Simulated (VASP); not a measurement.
# CuI (Marshite) (F-43m) in VASP: single point with PBEsol

Aim: the single point of CuI (Marshite) with PBEsol.

Everything below comes from runs of VASP 6.6.1. Logs are shortened: lines on timing, memory, paths and dates and some standing lists are left out, and cuts for length are marked.

### Step 1. The cell of the first run

Symmetry: F-43m, No. 216, cubic system. Conventional cell: a = 6.063 Å, b = 6.063 Å, c = 6.063 Å, α = 90.00°, β = 90.00°, γ = 90.00°. Within 3.5 Å of Cu (site symmetry -43m) lie 4 I at 2.63 Å. Within 3.5 Å of I (site symmetry -43m) lie 4 Cu at 2.63 Å.

### Step 2. Single point, PBEsol

Input file INCAR:

```
SYSTEM = CuI
ALGO = Normal ; EDIFF = 1E-6
ENCUT = 600 ; GGA = PS
GGA_COMPAT = .FALSE. ; ISIF = 2
ISMEAR = 0 ; LASPH = .TRUE.
LCHARG = .FALSE. ; LREAL = .FALSE.
LWAVE = .FALSE. ; NBANDS = 16
NELM = 120 ; PREC = Accurate
SIGMA = 0.01
```

Input file KPOINTS:

```
k-points
0
G
  4 4 4
  0 0 0
```

Input file POSCAR:

```
CuI
1.0
    0.0000000000      3.0315000000      3.0315000000
    3.0315000000      0.0000000000      3.0315000000
    3.0315000000      3.0315000000      0.0000000000
Cu I
1 1
Direct
    0.2500000000      0.2500000000      0.2500000000
    0.0000000000      0.0000000000      0.0000000000
```

Potentials or basis: VASP PAW PBE potentials, release 64 (Cu, I).

On the command line:

```
$ cat potpaw_PBE.64/Cu/POTCAR potpaw_PBE.64/I/POTCAR > POTCAR
$ mpirun -np 1 vasp_std > vasp.out
```

OUTCAR:

```text
SYSTEM = CuI
   EDIFF = 1E-6
   ENCUT = 600
   GGA = PS
   ISIF = 2
   ISMEAR = 0
   LASPH = .TRUE.
   LREAL = .FALSE.
   NELM = 120
   PREC = Accurate

 ion  position               nearest neighbor table
   1  0.250  0.250  0.250-   2 2.63   2 2.63   2 2.63   2 2.63
   2  0.000  0.000  0.000-   1 2.63   1 2.63   1 2.63   1 2.63

  LATTYP: Found a face centered cubic cell.
 ALAT       =     6.0630000000

  Lattice vectors:

 A1 = (   0.0000000000,   3.0315000000,   3.0315000000)
 A2 = (   3.0315000000,   0.0000000000,   3.0315000000)
 A3 = (   3.0315000000,   3.0315000000,   0.0000000000)

Analysis of symmetry for initial positions (statically):
=====================================================================
 Subroutine PRICEL returns:
 Original cell was already a primitive cell.

 Routine SETGRP: Setting up the symmetry group for a
 face centered cubic supercell.

 Subroutine GETGRP returns: Found 24 space group operations
 (whereof 24 operations were pure point group operations)
 out of a pool of 48 trial point group operations.

The static configuration has the point symmetry T_d .

Analysis of symmetry for dynamics (positions and initial velocities):
=====================================================================
 Subroutine PRICEL returns:
 Original cell was already a primitive cell.

 Routine SETGRP: Setting up the symmetry group for a
 face centered cubic supercell.

 Subroutine GETGRP returns: Found 24 space group operations
 (whereof 24 operations were pure point group operations)
 out of a pool of 48 trial point group operations.

The dynamic configuration has the point symmetry T_d .

 Subroutine INISYM returns: Found 24 space group operations
 (whereof 24 operations are pure point group operations),
 and found     1 'primitive' translations

----------------------------------------------------------------------------------------

                                     Primitive cell

  volume of cell :      55.7189

  direct lattice vectors                    reciprocal lattice vectors
     0.000000000  3.031500000  3.031500000    -0.164934851  0.164934851  0.164934851
     3.031500000  0.000000000  3.031500000     0.164934851 -0.164934851  0.164934851
     3.031500000  3.031500000  0.000000000     0.164934851  0.164934851 -0.164934851

  length of vectors
     4.287188414  4.287188414  4.287188414     0.285675541  0.285675541  0.285675541

  position of ions in fractional coordinates (direct lattice)
     0.250000000  0.250000000  0.250000000
     0.000000000  0.000000000  0.000000000

  ion indices of the primitive-cell ions
   primitive index   ion index
                 1           1
                 2           2

----------------------------------------------------------------------------------------

 KPOINTS: k-points

Automatic generation of k-mesh.
 Grid dimensions read from file:
 generate k-points for:    4    4    4

 Generating k-lattice:

  Cartesian coordinates                     Fractional coordinates (reciprocal lattice)
    -0.041233713  0.041233713  0.041233713     0.250000000  0.000000000  0.000000000
     0.041233713 -0.041233713  0.041233713     0.000000000  0.250000000  0.000000000
     0.041233713  0.041233713 -0.041233713     0.000000000  0.000000000  0.250000000

  Length of vectors
     0.071418885  0.071418885  0.071418885

  Shift w.r.t. Gamma in fractional coordinates (k-lattice)
     0.000000000  0.000000000  0.000000000

 Subroutine IBZKPT returns following result:
 ===========================================

 Found      8 irreducible k-points:

 Following reciprocal coordinates:
            Coordinates               Weight
  0.000000  0.000000  0.000000      1.000000
  0.250000  0.000000  0.000000      8.000000
  0.500000  0.000000  0.000000      4.000000
  0.250000  0.250000  0.000000      6.000000
  0.500000  0.250000  0.000000     24.000000
 -0.250000  0.250000  0.000000     12.000000
  0.500000  0.500000  0.000000      3.000000
 -0.250000  0.500000  0.250000      6.000000
   k-points           NKPTS =      8   k-points in BZ     NKDIM =      8   number of bands    NBANDS=     16
   number of dos      NEDOS =    301   number of ions     NIONS =      2
   total plane-waves  NPLWV =  46656
   dimension x,y,z NGX =    36 NGY =   36 NGZ =   36
   dimension x,y,z NGXF=    72 NGYF=   72 NGZF=   72
   ions per type =               1   1
   NGX,Y,Z   is equivalent  to a cutoff of  13.96, 13.96, 13.96 a.u.
   NGXF,Y,Z  is equivalent  to a cutoff of  27.92, 27.92, 27.92 a.u.
 SYSTEM =  CuI
   PREC   = accura    normal or accurate (medium, high low for compatibility)
   ISTART =      0    job   : 0-new  1-cont  2-samecut
   ICHARG =      2    charge: 1-file 2-atom 10-const
   ISPIN  =      1    spin polarized calculation?
   LNONCOLLINEAR =      F non collinear calculations
   LSORBIT =      F    spin-orbit coupling
   LASPH  =      T    aspherical Exc in radial PAW
   ENCUT  =  600.0 eV  44.10 Ry    6.64 a.u.   8.56  8.56  8.56*2*pi/ulx,y,z
   NELM   =    120;   NELMIN=  2; NELMDL= -5     # of ELM steps
   EDIFF  = 0.1E-05   stopping-criterion for ELM
   LREAL  =      F    real-space projection
   EDIFFG = 0.1E-04   stopping-criterion for IOM
   NSW    =      0    number of steps for IOM
   IBRION =     -1    ionic relax: 0-MD 1-quasi-New 2-CG
   NFREE  =      0    steps in history (QN), initial steepest desc. (CG)
   ISIF   =      2    stress and relaxation
   ISYM   =      2    0-nonsym 1-usesym 2-fastsym
   POTIM  = 0.5000    time-step for ionic-motion
   TEBEG  =    0.0;   TEEND  =   0.0 temperature during run
   PSTRESS=    0.0 pullay stress
   NELECT =      18.0000    total number of electrons
   NUPDOWN=      -1.0000    fix difference up-down
   EMIN   =  10.00;   EMAX   =-10.00  energy-range for DOS
   EFERMI =   0.00;   METHOD = LEGACY
   ISMEAR =     0;   SIGMA  =   0.01  broadening in eV -4-tet -1-fermi 0-gaus
   EFERMI_NEDOS =   21; number of points for ismear=-14 and -15
   IALGO  =     38    algorithm
   IMIX   =      4    mixing-type and parameters
     AMIX     =   0.40;   BMIX     =  1.00
     AMIX_MAG =   1.60;   BMIX_MAG =  1.00
  volume/ion in A,a.u.               =      27.86       188.00
  Fermi-wavevector in a.u.,A,eV,Ry     =   1.123306  2.122741 17.168055  1.261816
  Thomas-Fermi vector in A             =   2.259971
   LORBIT       =      0    0 simple, 1 ext, 2 COOP (PROOUT), +10 PAW based schemes
   GGA     = PS    functional components
   LHFCALC =     F    Hartree Fock is set to
   AEXX    =    0.0000 exact exchange contribution
   IVDW    =     0    specifies the selected vdW correction
   LEPSILON=     F    determine dielectric tensor
   LRPA    =     F    only Hartree local field effects (RPA)
 non-spin polarized calculation
 Gauss-broadening in eV      SIGMA  =   0.01
  energy-cutoff  :      600.00
  volume of cell :       55.72
 maximum number of plane-waves:      1880
 NGX is ok and might be reduce to    36
   NGX = 17   NGY = 17   NGZ = 17

 number of electron      18.0000006 magnetization

 Free energy of the ion-electron system (eV)
  ---------------------------------------------------
  ext. energy  EPLUGINS =         0.00000000
  ---------------------------------------------------
  free energy    TOTEN  =        -6.25796966 eV

  energy without entropy =       -6.25796966  energy(sigma->0) =       -6.25796966

 E-fermi :   4.3548     XC(G=0):  -9.1314

 val. band max:        4.2958217406   @ k =   0.0000   0.0000   0.0000
 cond. band min:       5.3203515175   @ k =   0.0000   0.0000   0.0000
 fundamental gap:      1.0245297768
 Fermi energy:         4.3547969767

 k-point     1 :       0.0000    0.0000    0.0000
  band No.  band energies     occupation
      1      -9.7238      2.00000
      2       0.6509      2.00000
      3       0.6509      2.00000
      4       0.6509      2.00000
      5       2.4148      2.00000
      6       2.4148      2.00000
[... 8 lines left out ...]
     15      13.8662      0.00000
     16      13.8662      0.00000

 k-point     2 :       0.2500    0.0000    0.0000
  band No.  band energies     occupation
      1      -9.4636      2.00000
      2      -0.3590      2.00000
      3       0.6682      2.00000
      4       0.6682      2.00000
      5       2.4055      2.00000
      6       2.4055      2.00000
[... 8 lines left out ...]
     15      12.9666      0.00000
     16      13.0688      0.00000

 k-point     3 :       0.5000    0.0000    0.0000
  band No.  band energies     occupation
      1      -9.1665      2.00000
      2      -1.3150      2.00000
      3       0.6754      2.00000
      4       0.6754      2.00000
      5       2.4427      2.00000
      6       2.4427      2.00000
[... 8 lines left out ...]
     15      15.1410      0.00000
     16      15.1410      0.00000

 k-point     4 :       0.2500    0.2500    0.0000
  band No.  band energies     occupation
      1      -9.3763      2.00000
      2      -0.4106      2.00000
      3       0.5964      2.00000
      4       0.5964      2.00000
      5       2.3158      2.00000
      6       2.4583      2.00000
[... 8 lines left out ...]
     15      14.4785      0.00000
     16      15.8155      0.00000

 k-point     5 :       0.5000    0.2500    0.0000
  band No.  band energies     occupation
      1      -9.0767      2.00000
      2      -1.0110      2.00000
      3       0.1641      2.00000
      4       0.6126      2.00000
      5       2.3417      2.00000
      6       2.4575      2.00000
[... 8 lines left out ...]
     15      15.2922      0.00000
     16      16.0585      0.00000

 k-point     6 :      -0.2500    0.2500    0.0000
  band No.  band energies     occupation
      1      -9.1769      2.00000
      2      -0.7777      2.00000
      3       0.0716      2.00000
      4       0.6916      2.00000
      5       2.3743      2.00000
      6       2.4142      2.00000
[... 8 lines left out ...]
     15      14.4221      0.00000
     16      16.2377      0.00000

 k-point     7 :       0.5000    0.5000    0.0000
  band No.  band energies     occupation
      1      -8.9778      2.00000
      2      -1.2939      2.00000
      3       0.5454      2.00000
      4       0.5454      2.00000
      5       2.3848      2.00000
      6       2.4697      2.00000
[... 8 lines left out ...]
     15      15.5892      0.00000
     16      16.2874      0.00000

 k-point     8 :      -0.2500    0.5000    0.2500
  band No.  band energies     occupation
      1      -8.9740      2.00000
      2      -0.8237      2.00000
      3      -0.2444      2.00000
      4       0.4500      2.00000
      5       2.3530      2.00000
      6       2.3610      2.00000
[... 8 lines left out ...]
     15      15.8389      0.00000
     16      16.1939      0.00000

------------------------ aborting loop because EDIFF is reached ----------------------------------------

  FORCE on cell =-STRESS in cart. coord.  units (eV):
  Direction    XX          YY          ZZ          XY          YZ          ZX
  --------------------------------------------------------------------------------------
  -------------------------------------------------------------------------------------
  Total       -0.6604749     -0.6604749     -0.6604749      0.0000000      0.0000000     -0.0000000
  in kB      -18.9917147    -18.9917147    -18.9917147      0.0000000      0.0000000     -0.0000000
  external PRESSURE =     -18.9917147 kB  Pullay stress =       0.0000000 kB

 VOLUME and BASIS-vectors are now :
 -----------------------------------------------------------------------------
  energy-cutoff  :      600.00
  volume of cell :       55.72
      direct lattice vectors                 reciprocal lattice vectors
     0.000000000  3.031500000  3.031500000    -0.164934851  0.164934851  0.164934851
     3.031500000  0.000000000  3.031500000     0.164934851 -0.164934851  0.164934851
     3.031500000  3.031500000  0.000000000     0.164934851  0.164934851 -0.164934851

 POSITION                                       TOTAL-FORCE (eV/Angst)
 -----------------------------------------------------------------------------------
      1.51575      1.51575      1.51575        -0.000000     -0.000000      0.000000
      0.00000      0.00000      0.00000         0.000000      0.000000     -0.000000
 -----------------------------------------------------------------------------------
    total drift:                                0.000000      0.000000      0.000000

  FREE ENERGIE OF THE ION-ELECTRON SYSTEM (eV)
  ---------------------------------------------------
  free  energy   TOTEN  =        -6.2579696555 eV

  energy  without entropy=       -6.2579696555  energy(sigma->0) =       -6.25796966
```

Run time: 9 s. Hardware: 1 thread of Intel Xeon Platinum 8488C (Sapphire Rapids), shared host; peak memory 0.2 GiB.

Results:

```
Free energy            : -6.2580 eV
Pressure               : -1.9 GPa
Band gap on the k mesh : 1.02 eV, direct
```

Caveat: the k points lie up to 0.45 Å⁻¹ apart; the PAW data sets were made with another functional, which shifts forces and pressure a little; spin-orbit coupling is left out, which moves the levels of the heavy elements.
